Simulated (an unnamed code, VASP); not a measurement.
## Two plane-wave programs on ZnCdO2

Contents of POSCAR:

```
ZnCdO2
1.0
    3.4464314200      0.0000000000      0.0000000000
   -1.7232157100      2.9846971700      0.0000000000
    0.0000000000      0.0000000000      5.7052660000
Zn Cd O
1 1 2
Direct
    0.0000000000      0.0000000000      0.9969370000
    0.6666666700      0.3333333300      0.4904410000
    0.6666666700      0.3333333300      0.0979910000
    0.0000000000      0.0000000000      0.6506320000
```

File INCAR.step1:

```
PREC = Accurate
ENCUT = 660
ISMEAR = 0
SIGMA = 0.01
LREAL = F
LASPH = T
NELM = 120
NBANDS = 26
GGA = PE
ALGO = Normal
EDIFF = 1E-5
LWAVE = T
LCHARG = F
GGA_COMPAT = F
```

The input INCAR.step2:

```
PREC = Accurate
ENCUT = 660
EDIFF = 1E-6
ISMEAR = 0
SIGMA = 0.01
LREAL = F
LASPH = T
NELM = 120
ALGO = Normal
ISIF = 2
LWAVE = F
LCHARG = F
METAGGA = R2SCAN
LMIXTAU = T
NBANDS = 26
ISTART = 1
GGA_COMPAT = F
```

Contents of KPOINTS:

```
Automatic mesh
0
Gamma
  6 6 3
```

Input for the unnamed code:

```yaml
crystal:
  lattice:
    - [3.44643142, 0.0, 0.0]
    - [-1.72321571, 2.98469717, 0.0]
    - [0.0, 0.0, 5.705266]
  atoms:
    - { symbol: Zn, position: [0.0, 0.0, 0.996937] }
    - { symbol: Cd, position: [0.6666666700000001, 0.33333333, 0.490441] }
    - { symbol: O, position: [0.6666666700000001, 0.33333333, 0.097991] }
    - { symbol: O, position: [0.0, 0.0, 0.650632] }
kpoints:
  mp_grid:
    grid: [6, 6, 3]
  band_path:
    path:
      - [0.0, 0.0, 0.0]
      - [0.5, 0.0, 0.0]
      - [0.33333, 0.33333, 0.0]
      - [0.0, 0.0, 0.5]
      - [0.5, 0.0, 0.5]
      - [0.33333, 0.33333, 0.5]
    npoints: 1
hamiltonian:
  xc: r2scan
scf:
  occupations:
    method: fixed
output:
  fatbands: true
```

Alike in both runs: task single point; functional r2SCAN; k mesh 6 × 6 × 3; no spin polarisation.

|  | VASP | unnamed code |
| --- | --- | --- |
| version | VASP 6.6.1 | unnamed code |
| potentials or method | VASP PAW PBE potentials, release 64 (Zn, Cd, O), cutoff 660 eV | plane waves, PAW |
| occupations | gaussian, width 0.01 eV | fixed |
| valence electrons in the cell | 36 | 44 |

```csv
,VASP,unnamed code,unnamed code less VASP
gap on the k mesh at the Fermi level (eV),0.38,0.40,+0.018
```

VASP's potentials were made for PBE, not for r2SCAN. VASP's potentials hold 36 valence electrons a cell and the unnamed code's 44, so a difference there can come from the potentials and not from the codes.
